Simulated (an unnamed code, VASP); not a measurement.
# RbBr: VASP beside the unnamed code

POSCAR

```
RbBr
1.0
    0.0432603263      3.4608261073      3.4608261073
    3.4608261073      0.0432603263      3.4608261073
    3.5040864336      3.5040864336      0.0000000000
Rb Br
1 1
Direct
    0.0000000000      0.0000000000      0.0000000000
    0.5000000000      0.5000000000      0.5000000000
```

The input INCAR.step1:

```
ALGO = Normal
EDIFF = 1E-4
ENCUT = 520
GGA = PE
ISMEAR = 0
LASPH = True
LCHARG = False
LREAL = False
LWAVE = True
NBANDS = 15
NELM = 80
PREC = Accurate
SIGMA = 0.01
```

INCAR.step2

```
ALGO = Normal
EDIFF = 1E-6
ENCUT = 520
ISIF = 2
ISMEAR = 0
ISTART = 1
LASPH = True
LCHARG = False
LMIXTAU = True
LREAL = False
LWAVE = False
METAGGA = R2SCAN
NBANDS = 15
NELM = 80
PREC = Accurate
SIGMA = 0.01
```

The input KPOINTS:

```
k-points
0
Gamma
  6 6 6
```

Input for the unnamed code:

```yaml
crystal:
  lattice:
    - [0.0432603263, 3.4608261073, 3.4608261073]
    - [3.4608261073, 0.0432603263, 3.4608261073]
    - [3.5040864336, 3.5040864336, 0.0]
  atoms:
    - { symbol: Rb, position: [0.0, 0.0, 0.0] }
    - { symbol: Br, position: [0.5, 0.5, 0.5] }
kpoints:
  mp_grid: { grid: [6, 6, 6] }
  band_path:
    path:
      - [0.0, 0.0, 0.0]
      - [0.5, 0.0, 0.5]
      - [0.625, 0.25, 0.625]
      - [0.375, 0.375, 0.75]
      - [0.5, 0.5, 0.5]
      - [0.5, 0.25, 0.75]
    npoints: 1
hamiltonian:
  xc: r2scan
scf:
  occupations: { method: fixed }
  n_extra_bands: 4
output:
  forces: true
  stress: true
  eigenvalues: true
```

Change from the starting cell: shear_xy strain +2.5%.

Alike in both runs: task single point; functional r2SCAN; k mesh 6 × 6 × 6; no spin polarisation.

|  | VASP | unnamed code |
| --- | --- | --- |
| version | VASP 6.6.1 | unnamed code |
| potentials or method | VASP PAW PBE potentials, release 64 (Rb_sv, Br) | plane waves, PAW |
| plane-wave cutoff (eV) | 520 | 500 |
| occupations | gaussian, width 0.01 eV | fixed |
| valence electrons in the cell | 16 | 16 |

```tsv
	VASP	unnamed code	unnamed code less VASP
gap on the k mesh at the Fermi level (eV)	4.87	4.87	0.000
pressure (GPa)	0.0	0.0	-0.02
traceless stress, the component that is largest in VASP (GPa)	-0.10	-0.10	0.000
```

VASP's potentials were made for PBE, not for r2SCAN.

Cost of the runs:

|  | VASP | unnamed code |
| --- | --- | --- |
| wall time | not given | 2.2 s |
| run on | 1 core | 4 threads |
| processor | virtual AMD Turin | Arm Neoverse V2 |
| launch command | `mpirun -np 1 vasp_std > vasp.out` | `dft run input.yaml --threads 4 --pin off --max-ram 4608MiB --backend cpu --events-out ev --progress --plain --runs-dir out` |

Each time is that of a single run on a host shared with other jobs, which can slow it. A run may also have computed things that aren't shown. The unnamed code was a development build.
